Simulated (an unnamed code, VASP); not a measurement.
BaTiO3 in VASP and in the unnamed code

Contents of INCAR:

```
SYSTEM = BaTiO3
  PREC = Accurate
  ENCUT = 520
  EDIFF = 1E-8
  ISMEAR = -1
  SIGMA = 0.03
  LREAL = .False.
  LASPH = .True.
  NELM = 60
  ALGO = Normal
  ISIF = 2
  LWAVE = .False.
  LCHARG = .False.
  GGA = PS
  LEFG = .True.
  NBANDS = 28
```

The input KPOINTS:

```
Automatic mesh
0
Gamma
  7 7 7
  0 0 0
```

POSCAR

```
BaTiO3
1.0
    3.9998000000     -0.0199990000     -0.0199990000
   -0.0199990000      3.9998000000     -0.0199990000
   -0.0200900000     -0.0200900000      4.0180000000
Ba Ti O
1 1 3
Direct
    0.0000000000      0.0000000000      0.0000000000
    0.5000000000      0.5000000000      0.5000000000
    0.5000000000      0.5000000000      0.0000000000
    0.5000000000      0.0000000000      0.5000000000
    0.0000000000      0.5000000000      0.5000000000
```

Input for the unnamed code:

```yaml
crystal:
  lattice:
    - [3.9998, -0.019999, -0.019999]
    - [-0.019999, 3.9998, -0.019999]
    - [-0.02009, -0.02009, 4.018]
  atoms:
    - { symbol: Ba, position: [0.0, 0.0, 0.0] }
    - { symbol: Ti, position: [0.5, 0.5, 0.5] }
    - { symbol: O, position: [0.5, 0.5, 0.0] }
    - { symbol: O, position: [0.5, 0.0, 0.5] }
    - { symbol: O, position: [0.0, 0.5, 0.5] }
kpoints:
  mp_grid: { grid: [7, 7, 7] }
scf:
  occupations: { method: fermi_dirac, width: 0.03 }
hamiltonian:
  xc: pbesol
  pseudopotentials: { kind: all_electron, datasets: crystal }
output:
  forces: true
  stress: true
  eigenvalues: true
  efg: { contact_densities: true }
```

Change from the starting cell: equal xy, yz and zx shear strains of -1 %, crystal datasets.

Alike in both runs: task electric field gradients; functional PBEsol; k mesh 7 × 7 × 7; occupations fermi-dirac, width 0.03 eV; no spin polarisation.

|  | VASP | unnamed code |
| --- | --- | --- |
| version | VASP 6.6.1 | unnamed code |
| potentials or method | VASP PAW PBE potentials, release 64 (Ba_sv, Ti_sv, O), cutoff 520 eV | all-electron PAW with datasets made for the crystal, scalar-relativistic |

|  | VASP | unnamed code | unnamed code less VASP |
| --- | --- | --- | --- |
| gap on the k mesh at the Fermi level (eV) | 1.71 | 1.77 | +0.060 |
| pressure (GPa) | -2.8 | -4.6 | -1.79 |
| traceless stress, the component that is largest in VASP (GPa) | 1.24 | 1.20 | -0.038 |
| size of Vzz on the site where it differs most (V/Å²) | 12.6 | 11.7 | -0.89 |

VASP's potentials were made for PBE, not for PBEsol. The unnamed code ran all-electron here, and VASP with PAW potentials.

Neither program's run includes spin-orbit coupling.

Time and hardware:

- unnamed code: 37 s of wall time on 2 threads of an Intel Xeon Platinum 8488C (Sapphire Rapids), started by `dft run input.yaml --threads 2 --pin off --max-ram 8192MiB --backend cpu --events-out ev --progress --plain --runs-dir out`.

Each time is that of a single run on a host shared with other jobs, which can slow it. A run may also have computed things that aren't shown. The unnamed code was a development build. These times show the scale of the cost.
